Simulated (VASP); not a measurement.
# Fe (Im-3m) in VASP: single point with PBE

Aim: the single point of Fe with PBE.

Everything below comes from runs of VASP 6.6.1. Logs are shortened: lines on timing, memory, paths and dates and some standing lists are left out, and cuts for length are marked.

### Step 1. The cell of the first run

Symmetry: Im-3m, No. 229, cubic system. Conventional cell: a = 2.833 Å, b = 2.833 Å, c = 2.833 Å, α = 90.00°, β = 90.00°, γ = 90.00°. Fe (site symmetry m-3m) has 14 Fe at 2.45 to 2.83 Å within 3.2 Å.

### Step 2. Single point, PBE, collinear spin, ferromagnetic start

File INCAR:

```
SYSTEM = Fe
ALGO     = Normal         ! electronic algorithm
EDIFF    = 1E-6           ! SCF threshold, eV
ENCUT    = 600            ! plane-wave cutoff, eV
GGA      = PE             ! functional
GGA_COMPAT= .FALSE.      
ISIF     = 2              ! what is computed and relaxed
ISMEAR   = -1             ! smearing method
ISPIN    = 2              ! spin polarisation
LASPH    = .TRUE.         ! aspherical terms in the spheres
LCHARG   = .FALSE.        ! write CHGCAR
LMAXMIX  = 4              ! l up to which the mixer works
LORBIT   = 11             ! projections on sites
LREAL    = .FALSE.        ! projectors in reciprocal space
LWAVE    = .FALSE.        ! write WAVECAR
MAGMOM   = 2.2 2.2        ! initial moments
NBANDS   = 19             ! bands
NELM     = 200            ! most SCF steps
PREC     = Accurate       ! precision mode
SIGMA    = 0.1            ! smearing width, eV
```

File KPOINTS:

```
k-points
0
G
  4 8 8
  0 0 0
```

File POSCAR:

```
Fe
1.0
   -2.8330000000      2.8330000000      2.8330000000
    0.0000000000      0.0000000000      2.8330000000
    0.0000000000      2.8330000000      0.0000000000
Fe
2
Direct
    0.0000000000      0.0000000000      0.0000000000
    0.5000000000      0.0000000000      0.0000000000
```

Potentials or basis: VASP PAW PBE potentials, release 64 (Fe).

Launch:

```console
cat potpaw_PBE.64/Fe/POTCAR > POTCAR
mpirun -np 1 vasp_std > vasp.out
```

OUTCAR:

```text
SYSTEM = Fe
   EDIFF = 1E-6
   ENCUT = 600
   GGA = PE
   ISIF = 2
   ISMEAR = -1
   ISPIN = 2
   LASPH = .TRUE.
   LORBIT = 11
   LREAL = .FALSE.
   NELM = 200
   PREC = Accurate

 ion  position               nearest neighbor table
   1  0.000  0.000  0.000-   2 2.45   2 2.45   2 2.45   2 2.45   2 2.45   2 2.45   2 2.45   2 2.45

   2  0.500  0.000  0.000-   1 2.45   1 2.45   1 2.45   1 2.45   1 2.45   1 2.45   1 2.45   1 2.45

  LATTYP: Found a simple cubic cell.
 ALAT       =     2.8330000000

  Lattice vectors:

 A1 = (  -2.8330000000,   0.0000000000,   0.0000000000)
 A2 = (   0.0000000000,   0.0000000000,   2.8330000000)
 A3 = (   0.0000000000,   2.8330000000,   0.0000000000)

Analysis of symmetry for initial positions (statically):
=====================================================================
 Subroutine PRICEL returns following result:

  LATTYP: Found a body centered cubic cell.
 ALAT       =     2.8330000000

  Lattice vectors:

 A1 = (  -1.4165000000,  -1.4165000000,   1.4165000000)
 A2 = (   1.4165000000,   1.4165000000,   1.4165000000)
 A3 = (  -1.4165000000,   1.4165000000,  -1.4165000000)

   2 primitive cells build up your supercell.

 Routine SETGRP: Setting up the symmetry group for a
 simple cubic supercell.

 Subroutine GETGRP returns: Found 48 space group operations
 (whereof 48 operations were pure point group operations)
 out of a pool of 48 trial point group operations.

The static configuration has the point symmetry O_h .

Analysis of symmetry for dynamics (positions and initial velocities):
=====================================================================
 Subroutine PRICEL returns following result:

  LATTYP: Found a body centered cubic cell.
 ALAT       =     2.8330000000

  Lattice vectors:

 A1 = (  -1.4165000000,  -1.4165000000,   1.4165000000)
 A2 = (   1.4165000000,   1.4165000000,   1.4165000000)
 A3 = (  -1.4165000000,   1.4165000000,  -1.4165000000)

   2 primitive cells build up your supercell.

 Routine SETGRP: Setting up the symmetry group for a
 simple cubic supercell.

 Subroutine GETGRP returns: Found 48 space group operations
 (whereof 48 operations were pure point group operations)
 out of a pool of 48 trial point group operations.

The dynamic configuration has the point symmetry O_h .

Analysis of structural, dynamic, and magnetic symmetry:
=====================================================================
 Subroutine PRICEL returns following result:

  LATTYP: Found a body centered cubic cell.
 ALAT       =     2.8330000000

  Lattice vectors:

 A1 = (  -1.4165000000,  -1.4165000000,   1.4165000000)
 A2 = (   1.4165000000,   1.4165000000,   1.4165000000)
 A3 = (  -1.4165000000,   1.4165000000,  -1.4165000000)

   2 primitive cells build up your supercell.

 Routine SETGRP: Setting up the symmetry group for a
 simple cubic supercell.

 Subroutine GETGRP returns: Found 48 space group operations
 (whereof 48 operations were pure point group operations)
 out of a pool of 48 trial point group operations.

The overall configuration has the point symmetry O_h .

 Subroutine INISYM returns: Found 48 space group operations
 (whereof 48 operations are pure point group operations),
 and found     2 'primitive' translations

----------------------------------------------------------------------------------------

                                     Primitive cell

  volume of cell :      11.3687

  direct lattice vectors                    reciprocal lattice vectors
    -1.416500000 -1.416500000  1.416500000    -0.352982704  0.000000000  0.352982704
     1.416500000  1.416500000  1.416500000     0.000000000  0.352982704  0.352982704
    -1.416500000  1.416500000 -1.416500000    -0.352982704  0.352982704  0.000000000

  length of vectors
     2.453449969  2.453449969  2.453449969     0.499192927  0.499192927  0.499192927

  position of ions in fractional coordinates (direct lattice)
     0.000000000  0.000000000  0.000000000

  ion indices of the primitive-cell ions
   primitive index   ion index
                 1           1

----------------------------------------------------------------------------------------

 KPOINTS: k-points

Automatic generation of k-mesh.
 Grid dimensions read from file:
 generate k-points for:    4    8    8

 Generating k-lattice:

  Cartesian coordinates                     Fractional coordinates (reciprocal lattice)
    -0.088245676  0.000000000  0.000000000     0.250000000  0.000000000  0.000000000
     0.044122838  0.000000000  0.044122838     0.000000000  0.125000000  0.000000000
     0.044122838  0.044122838  0.000000000     0.000000000  0.000000000  0.125000000

  Length of vectors
     0.088245676  0.062399116  0.062399116

  Shift w.r.t. Gamma in fractional coordinates (k-lattice)
     0.000000000  0.000000000  0.000000000

 Subroutine IBZKPT returns following result:
 ===========================================

 Found     19 irreducible k-points:

 Following reciprocal coordinates:
            Coordinates               Weight
  0.000000  0.000000  0.000000      1.000000
  0.250000  0.000000  0.000000      6.000000
  0.500000  0.000000  0.000000      3.000000
  0.000000  0.125000  0.000000     12.000000
  0.500000  0.125000  0.000000     24.000000
  0.000000  0.250000  0.000000     12.000000
[... 11 lines left out ...]
  0.250000  0.375000  0.375000     12.000000
  0.500000  0.500000  0.500000      1.000000
   k-points           NKPTS =     19   k-points in BZ     NKDIM =     19   number of bands    NBANDS=     19
   number of dos      NEDOS =    301   number of ions     NIONS =      2
   total plane-waves  NPLWV =  23040
   dimension x,y,z NGX =    40 NGY =   24 NGZ =   24
   dimension x,y,z NGXF=    80 NGYF=   48 NGZF=   48
   ions per type =               2
   NGX,Y,Z   is equivalent  to a cutoff of  13.55, 14.08, 14.08 a.u.
   NGXF,Y,Z  is equivalent  to a cutoff of  27.10, 28.17, 28.17 a.u.
 SYSTEM =  Fe
   PREC   = accura    normal or accurate (medium, high low for compatibility)
   ISTART =      0    job   : 0-new  1-cont  2-samecut
   ICHARG =      2    charge: 1-file 2-atom 10-const
   ISPIN  =      2    spin polarized calculation?
   LNONCOLLINEAR =      F non collinear calculations
   LSORBIT =      F    spin-orbit coupling
   LASPH  =      T    aspherical Exc in radial PAW
   ENCUT  =  600.0 eV  44.10 Ry    6.64 a.u.   9.80  5.66  5.66*2*pi/ulx,y,z
   NELM   =    200;   NELMIN=  2; NELMDL= -5     # of ELM steps
   EDIFF  = 0.1E-05   stopping-criterion for ELM
   LREAL  =      F    real-space projection
[... 7 lines left out ...]
   TEBEG  =    0.0;   TEEND  =   0.0 temperature during run
   PSTRESS=    0.0 pullay stress
   NELECT =      16.0000    total number of electrons
   NUPDOWN=      -1.0000    fix difference up-down
   EMIN   =  10.00;   EMAX   =-10.00  energy-range for DOS
   EFERMI =   0.00;   METHOD = LEGACY
   ISMEAR =    -1;   SIGMA  =   0.10  broadening in eV -4-tet -1-fermi 0-gaus
   EFERMI_NEDOS =   21; number of points for ismear=-14 and -15
   IALGO  =     38    algorithm
   IMIX   =      4    mixing-type and parameters
     AMIX     =   0.40;   BMIX     =  1.00
     AMIX_MAG =   1.60;   BMIX_MAG =  1.00
  volume/ion in A,a.u.               =      11.37        76.72
  Fermi-wavevector in a.u.,A,eV,Ry     =   1.456135  2.751696 28.848822  2.120329
  Thomas-Fermi vector in A             =   2.573088
   LORBIT       =     11    0 simple, 1 ext, 2 COOP (PROOUT), +10 PAW based schemes
   GGA     = PE    functional components
   LHFCALC =     F    Hartree Fock is set to
   AEXX    =    0.0000 exact exchange contribution
   IVDW    =     0    specifies the selected vdW correction
   LEPSILON=     F    determine dielectric tensor
   LRPA    =     F    only Hartree local field effects (RPA)
 spin polarized calculation
  energy-cutoff  :      600.00
  volume of cell :       22.74
 maximum number of plane-waves:       770
   NGX = 19   NGY = 11   NGZ = 11

 number of electron      16.0000000 magnetization       4.3270013

 Free energy of the ion-electron system (eV)
  ---------------------------------------------------
  ext. energy  EPLUGINS =         0.00000000
  ---------------------------------------------------
  free energy    TOTEN  =       -16.49322768 eV

  energy without entropy =      -16.41611092  energy(sigma->0) =      -16.45466930

 E-fermi :   5.8244     XC(G=0): -13.1127

 val. band max:        5.8185252913   @ k =   0.5000   0.1250   0.0000
 cond. band min:       5.8416274511   @ k =   0.0000   0.1250   0.1250
 fundamental gap:      0.0231021599
 Fermi energy:         5.8243969273

 spin component 1

 k-point     1 :       0.0000    0.0000    0.0000
  band No.  band energies     occupation
      1      -2.6020      1.00000
      2       0.9869      1.00000
      3       0.9870      1.00000
      4       3.5269      1.00000
      5       3.5269      1.00000
      6       3.5269      1.00000
[... 11 lines left out ...]
     18      30.8418      0.00000
     19      30.8418      0.00000
[... 375 lines left out ...]
 k-point    19 :       0.5000    0.5000    0.5000
  band No.  band energies     occupation
      1       2.6011      1.00000
      2       2.6011      1.00000
      3       2.6011      1.00000
      4       2.6011      1.00000
      5       2.6011      1.00000
      6       2.6011      1.00000
[... 11 lines left out ...]
     18      16.6674      0.00000
     19      44.8163      0.00000
 Fermi energy:         5.8243969273

 spin component 2

 k-point     1 :       0.0000    0.0000    0.0000
  band No.  band energies     occupation
      1      -2.4554      1.00000
      2       2.7853      1.00000
      3       2.7855      1.00000
      4       5.4202      0.98274
      5       5.4204      0.98271
      6       5.4204      0.98271
[... 11 lines left out ...]
     18      30.5688      0.00000
     19      30.5688      0.00000
[... 375 lines left out ...]
 k-point    19 :       0.5000    0.5000    0.5000
  band No.  band energies     occupation
      1       3.9728      1.00000
      2       3.9728      1.00000
      3       3.9729      1.00000
      4       3.9729      1.00000
      5       3.9729      1.00000
      6       3.9729      1.00000
[... 11 lines left out ...]
     18      17.3899      0.00000
     19      44.5690      0.00000

------------------------ aborting loop because EDIFF is reached ----------------------------------------

  FORCE on cell =-STRESS in cart. coord.  units (eV):
  Direction    XX          YY          ZZ          XY          YZ          ZX
  --------------------------------------------------------------------------------------
  -------------------------------------------------------------------------------------
  Total       -0.0463513     -0.0463513     -0.0463513      0.0000000      0.0000000      0.0000000
  in kB       -3.2661225     -3.2661225     -3.2661225      0.0000000      0.0000000      0.0000000
  external PRESSURE =      -3.2661225 kB  Pullay stress =       0.0000000 kB

 VOLUME and BASIS-vectors are now :
 -----------------------------------------------------------------------------
  energy-cutoff  :      600.00
  volume of cell :       22.74
      direct lattice vectors                 reciprocal lattice vectors
    -2.833000000  2.833000000  2.833000000    -0.352982704  0.000000000  0.000000000
     0.000000000  0.000000000  2.833000000     0.352982704  0.000000000  0.352982704
     0.000000000  2.833000000  0.000000000     0.352982704  0.352982704  0.000000000

 POSITION                                       TOTAL-FORCE (eV/Angst)
 -----------------------------------------------------------------------------------
      0.00000      0.00000      0.00000         0.000000      0.000000     -0.000000
     -1.41650      1.41650      1.41650        -0.000000     -0.000000      0.000000
 -----------------------------------------------------------------------------------
    total drift:                                0.000000     -0.000000     -0.000000

  FREE ENERGIE OF THE ION-ELECTRON SYSTEM (eV)
  ---------------------------------------------------
  free  energy   TOTEN  =       -16.4932276772 eV

  energy  without entropy=      -16.4161109229  energy(sigma->0) =      -16.45466930

 total charge

# of ion       s       p       d       tot
------------------------------------------
    1        0.485   0.541   6.241   7.267
    2        0.485   0.541   6.241   7.267
--------------------------------------------------
tot          0.970   1.081  12.482  14.534

 magnetization (x)

# of ion       s       p       d       tot
------------------------------------------
    1       -0.015  -0.061   2.240   2.164
    2       -0.015  -0.061   2.240   2.164
--------------------------------------------------
tot         -0.030  -0.122   4.479   4.328
```

It took 16 s on 1 thread of Intel Xeon Platinum 8375C at 2.90GHz (Ice Lake), shared host; peak memory 0.17 GiB.

What came out:

| Quantity | Value |
| --- | --- |
| Free energy | -16.4932 eV |
| Pressure | -0.3 GPa |
| Net moment | 4.33 μB per cell |
| Site moments | Fe +2.16 μB |
| Valence electrons inside the program's atomic spheres | Fe 7.27 |

Caveat: the k points lie up to 0.39 Å⁻¹ apart.
